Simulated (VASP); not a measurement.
Input of a VASP 6.6.1 run:

The input INCAR:

```
PREC = Accurate
ENCUT = 520
EDIFF = 1E-6
ISMEAR = 0
SIGMA = 0.01
LREAL = Auto
LASPH = True
NELM = 120
ALGO = Normal
ISIF = 2
LWAVE = False
LCHARG = False
GGA = PE
NBANDS = 118
NELECT = 184.0
GGA_COMPAT = False
```

Contents of KPOINTS:

```
Automatic mesh
0
Gamma
  1 1 1
  0.25 0.25 0.25
```

File POSCAR:

```
Al16O23
1.0
    2.4039417600      1.3879164200      4.3742070900
   -4.8078835200      2.7758328500      8.7484141900
    0.0000000000     -5.5516656900      8.7484141900
Al O
16 23
Direct
    0.6408386414      0.3234067351      0.3211723864
    0.8870888416      0.4209810551      0.3956953780
    0.1505563714      0.0688332179      0.0787698177
    0.3495472174      0.1693594611      0.1845152928
    0.6640428989      0.3057056400      0.8541707595
    0.8701436021      0.4258048794      0.9285153297
    0.1422895275      0.0792823947      0.5757846978
    0.3562178872      0.1772671406      0.6763375043
    0.6437543776      0.8200982080      0.3254629181
    0.8435276829      0.9298073262      0.4261930955
    0.1549034247      0.5779536348      0.0628921408
    0.3513365616      0.6767965800      0.1761199522
    0.6328001253      0.8290922561      0.8271184202
    0.8437225348      0.9293397650      0.9278556940
    0.1054437835      0.5832573230      0.5683830995
    0.3145388415      0.6978409231      0.6818919637
    0.4368101865      0.0263209455      0.3808008392
    0.9436458473      0.1238615395      0.2815849380
    0.0603250913      0.3770608976      0.2104678596
    0.7503490463      0.2202439431      0.0390948166
    0.2418947484      0.2829156275      0.4710351394
    0.5535619431      0.4742818383      0.1226129614
    0.4349749874      0.0297334424      0.8778908791
    0.9373559536      0.1313410965      0.7790398474
    0.0576982178      0.3768279120      0.7208229259
    0.7458933812      0.2316501940      0.5282179816
    0.2617001047      0.2757190705      0.9707377768
    0.4463733653      0.5270894374      0.3799401691
    0.9448769020      0.6217778456      0.2802694645
    0.0516075813      0.8716520891      0.2282204357
    0.7491770175      0.7223163490      0.0254632249
    0.2501141442      0.7649840832      0.4797597786
    0.5536496460      0.9706936077      0.1283551692
    0.4511173108      0.5266107891      0.8635154959
    0.9641072250      0.6203999440      0.7717640160
    0.0362718230      0.8863868530      0.7240900279
    0.7225706221      0.7197850385      0.5315460597
    0.2465698923      0.7774948460      0.9706285911
    0.5530805959      0.9741710051      0.6256489763
```

Potentials or basis: VASP PAW PBE potentials, release 64 (Al, O).

Command:

```bash
$ cat potpaw_PBE.64/Al/POTCAR potpaw_PBE.64/O/POTCAR > POTCAR
$ mpirun -np 1 vasp_std > vasp.out
```

(1) Predict the largest force.

Results:

(1) 0.014 eV/Å.

Caveat: the k points lie up to 1.22 Å⁻¹ apart, too coarse for converged energies, forces and pressures; the cell carries a net charge on a neutralising background, which shifts energy and pressure.

The PBE single point behind this (39 atoms in its input) took 3.4 min of wall time on one MPI rank of Intel Xeon 8481C. The host was shared with other jobs, which can slow a run.
